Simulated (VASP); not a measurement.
Write the native input for VASP 6.6.1 that does the following.

| Property | Result |
| --- | --- |
| Task | single point |
| Functional | PBE |
| Potentials or basis | VASP PAW PBE potentials, release 64 (Co) |
| Cutoff | 520 eV |
| k mesh | 12 × 12 × 6 |
| Occupations | fermi-dirac, width 0.05 eV |
| Spin | no spin polarisation |
| Dipole correction | no |
| Further INCAR settings | ALGO = Normal; EDIFF = 1e-07; NBANDS = 16 |

The structure of Co lies in POSCAR:

```
Co
1.0
    0.0000000000      1.7993500000      1.7993500000
    1.7993500000      0.0000000000      1.7993500000
    3.5987000000      3.5987000000      0.0000000000
Co
2
Direct
    0.0000000000      0.0000000000      0.0000000000
    0.0000000000      0.0000000000      0.5000000000
```

This isn't the form of Co at room conditions, which is hcp.

One way to write it, as run:

INCAR

```
SYSTEM = Co
ALGO = Normal
EDIFF = 1E-7
ENCUT = 520
GGA = PE
ISIF = 2
ISMEAR = -1
LASPH = .TRUE.
LCHARG = .TRUE.
LELF = .TRUE.
LREAL = .FALSE.
LVHAR = .TRUE.
LWAVE = .FALSE.
NBANDS = 16
NELM = 100
PREC = Accurate
SIGMA = 0.05
```

KPOINTS

```
k-points
0
G
  12 12 6
  0 0 0
```

Potentials or basis: VASP PAW PBE potentials, release 64 (Co).

The run is started by

```console
$ cat potpaw_PBE.64/Co/POTCAR > POTCAR
$ mpirun -np 1 vasp_std > vasp.out
```

Results of the run:

```
Pressure               : -23.5 GPa
Band gap on the k mesh : zero (bands 9 and 10 overlap by 0.96 eV)
```

Caveat: the cell stands under tension; the run has no spin polarisation.

It took 19 s on 1 thread of Intel(R) Xeon(R) 6975P-C (Granite Rapids), on a shared host, peak memory 0.16 GiB.
